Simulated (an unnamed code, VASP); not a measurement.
# Cd3Pt: VASP beside the unnamed code

```
Cd Pt
1.0
     7.77028    0.25485   -0.30130
     0.24255    7.59327   -0.22406
    -0.31089   -0.24423    7.77136
Cd Pt
18 6
Direct
  0.34649 0.32192 0.43221
  0.20790 0.12280 0.09036
  0.68304 0.49549 0.46841
  0.50415 0.98393 0.30751
  0.14851 0.93472 0.40150
  0.35783 0.17249 0.76693
  0.65456 0.99094 0.92722
  0.23040 0.55953 0.71027
  0.13431 0.53611 0.04971
  0.85544 0.65880 0.78889
  0.48701 0.80005 0.63108
  0.86364 0.28810 0.93609
  0.02837 0.57711 0.38531
  0.49918 0.35309 0.10809
  0.08091 0.93078 0.76346
  0.69800 0.67164 0.14455
  0.82250 0.15640 0.28029
  0.00716 0.26342 0.59725
  0.66786 0.17096 0.61487
  0.56885 0.47845 0.80654
  0.80884 0.85265 0.48871
  0.37858 0.78621 0.97064
  0.96516 0.87616 0.08415
  0.37453 0.65100 0.30377
```

Alike in both runs: task single point; functional PBEsol; k mesh 2 × 3 × 3; occupations gaussian, width 0.1 eV; no spin polarisation.

```csv
,VASP,unnamed code
version,VASP 6.6.1,unnamed code
potentials or method,"VASP PAW PBE potentials, release 64 (Cd, Pt)","scalar-relativistic, plane waves, PAW"
plane-wave cutoff (eV),520,420
valence electrons in the cell,276,468
```

The unnamed code gave:

```
gap on the k mesh at the Fermi level (eV) : none
rms of the force components (eV/Å)        : 0.071
```

Question: Estimate VASP's values.

Answer: gap on the k mesh at the Fermi level (eV): none; rms of the force components (eV/Å): 0.076.

VASP's potentials were made for PBE, not for PBEsol. Atom by atom the forces differ by 0.015 eV/Å (rms over components). A gap of «none» marks a metal or a gap that the smearing closes. With one functional, cell and mesh, what is left measures potentials, basis and numerics. VASP's potentials hold 276 valence electrons a cell and the unnamed code's 468, so a difference there can come from the potentials and not from the codes.

The k mesh is coarse, so the values compare programs but aren't converged. Neither program's run includes spin-orbit coupling.

Cost of the runs:

|  | VASP | unnamed code |
| --- | --- | --- |
| wall time | not given | 139 s |
| run on | 1 core | 2 threads |
| processor | Intel Xeon 8259CL | Arm Neoverse V2 |
| launch command | `mpirun -np 1 vasp_std > vasp.out` | `dft run input.yaml --threads 2 --pin off --max-ram 5120MiB --backend cpu --events-out ev --progress --plain --runs-dir out` |

Each run was timed once on a shared host, so it is rough. A time includes anything else that the run computed. The unnamed code was a development build.
